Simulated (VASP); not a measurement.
SiRu (rocksalt type):

```
CELL_PARAMETERS angstrom
0.00000 2.39348 2.39348
2.39348 0.00000 2.39348
2.39348 2.39348 0.00000
ATOMIC_POSITIONS crystal
Ru 0.00000 0.00000 0.00000
Si 0.50000 0.50000 0.50000
```

Base run:

```yaml
Program: VASP 6.6.1
Functional: PBE
Potentials_or_basis: VASP PAW PBE potentials, release 64 (Ru_pv, Si)
Cutoff: 500 eV
k_mesh: 12 × 12 × 12
Occupations: fermi-dirac, width 0.08 eV
Spin: no spin polarisation
```

Its results: band gap on the k mesh zero (bands 9 and 10 overlap by 0.34 eV); pressure 13.2 GPa.

Task: The run is repeated on the same cell with these changes: cutoff from 500 eV to 400 eV; further incar settings from ALGO = Normal; EDIFF = 1e-06; NBANDS = 16 to ALGO = Normal; EDIFF = 1e-08; NBANDS = 16. What comes out?

Result: Band gap on the k mesh zero (bands 9 and 10 overlap by 0.34 eV); pressure 12.7 GPa.

Caveats: the cell stands under pressure.

Time and hardware: of two timed runs behind this (inputs of 2 atoms), the shorter needed 18 s of wall time and the longer 25 s, on one MPI rank of AMD EPYC 7R13 (Zen 3). Of these: PBE single point, 25 s. The hosts were shared with other jobs, which can slow a run.
